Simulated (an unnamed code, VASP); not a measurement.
BAs in VASP and in the unnamed code

```
CELL_PARAMETERS angstrom
3.38269 0.00000 0.00000
0.00000 4.78385 0.00000
0.00000 0.00000 19.38270
ATOMIC_POSITIONS crystal
B 0.25000 0.08826 0.43064
B 0.75000 0.65684 0.50000
B 0.25000 0.08826 0.56936
As 0.75000 0.87986 0.40289
As 0.25000 0.40692 0.50000
As 0.75000 0.87986 0.59711
```

Alike in both runs: functional r2SCAN; k mesh 10 × 7 × 1; occupations fermi-dirac, width 0.1 eV; no spin polarisation.

The unnamed code relaxed the structure, and its values are those at the end. VASP's run is a single point on that final structure, the one shown.

|  | VASP | unnamed code |
| --- | --- | --- |
| version | VASP 6.6.1 | unnamed code |
| potentials or method | VASP PAW PBE potentials, release 64 (B, As) | PAW with the unnamed code's default frozen-core files, scalar-relativistic |
| plane-wave cutoff (eV) | 520 | 500 |
| valence electrons in the cell | 24 | 54 |

|  | VASP | unnamed code | unnamed code less VASP |
| --- | --- | --- | --- |
| rms of the force components (eV/Å) | 0.015 | 0.001 | -0.0135 |

VASP's potentials were made for PBE, not for r2SCAN. VASP's potentials hold 24 valence electrons a cell and the unnamed code's 54, so a difference there can come from the potentials and not from the codes. The unnamed code's warnings: stress scf threshold loose, xc potential rough in thin density.

Cost of the runs:

- unnamed code: 135 s of wall time on 2 threads of an Intel Xeon Platinum 8488C (Sapphire Rapids), started by `dft run input.yaml --threads 2 --pin off --max-ram 4096MiB --backend cpu --events-out ev --progress --plain --runs-dir out`.

Each time is that of a single run on a shared host, so it is rough. The unnamed code's time covers its whole relaxation, of 7 steps. The unnamed code was a development build.
